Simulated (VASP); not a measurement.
Wanted: the native input for a VASP 6.6.1 run.

- Task: single point
- Functional: revPBE
- Dispersion: D3(BJ)
- Potentials or basis: VASP PAW PBE potentials, release 64 (Se, Zr_sv)
- Cutoff: 400 eV
- k mesh: 12 × 12 × 1
- Occupations: gaussian, width 0.04 eV
- Spin: no spin polarisation
- Dipole correction: yes
- Further INCAR settings: ALGO = Normal; EDIFF = 1e-06; NBANDS = 19; NELMDL = -8

The structure of ZrSe2 lies in POSCAR:

```
ZrSe2
1.0
    3.7767763056      0.0000000000      0.0000000000
   -1.8883881528      3.2707842251      0.0000000000
    0.0000000000      0.0000000000     24.5400000000
Se Zr
2 1
Direct
    0.0000000000      0.0000000000      0.5590733709
    0.3333333333      0.6666666667      0.6881226623
    0.6666666667      0.3333333333      0.6235439128
```

The input as run:

INCAR

```
PREC = Accurate
ENCUT = 400
EDIFF = 1E-6
ISMEAR = 0
SIGMA = 0.04
LREAL = False
LASPH = True
NELM = 120
ALGO = Normal
ISIF = 2
LWAVE = False
LCHARG = True
LDIPOL = True
IDIPOL = 3
DIPOL = 0.5 0.5 0.624
GGA = RE
IVDW = 12
LELF = True
LVHAR = True
LVACPOTAV = True
NBANDS = 19
GGA_COMPAT = False
NELMDL = -8
```

KPOINTS

```
regular mesh
0
Gamma
  12 12 1
```

Potentials or basis: VASP PAW PBE potentials, release 64 (Se, Zr_sv).

Launch:

```sh
$ cat potpaw_PBE.64/Se/POTCAR potpaw_PBE.64/Zr_sv/POTCAR > POTCAR
$ mpirun -np 1 vasp_std > vasp.out
```

Results of the run:

```yaml
Largest_force: 0.070 eV/Å
Band_gap_on_the_k_mesh: 0.48 eV (least direct gap 1.14 eV)
Dispersion_energy_per_atom: -0.525 eV
```

Caveat: semilocal functionals underestimate gaps, and a narrow one can read as zero; the PAW data sets were made with another functional, which shifts forces and pressure a little.

Wall time 2.7 min on 1 thread of Intel Xeon 8481C, with other jobs on the host, peak memory 0.36 GiB.
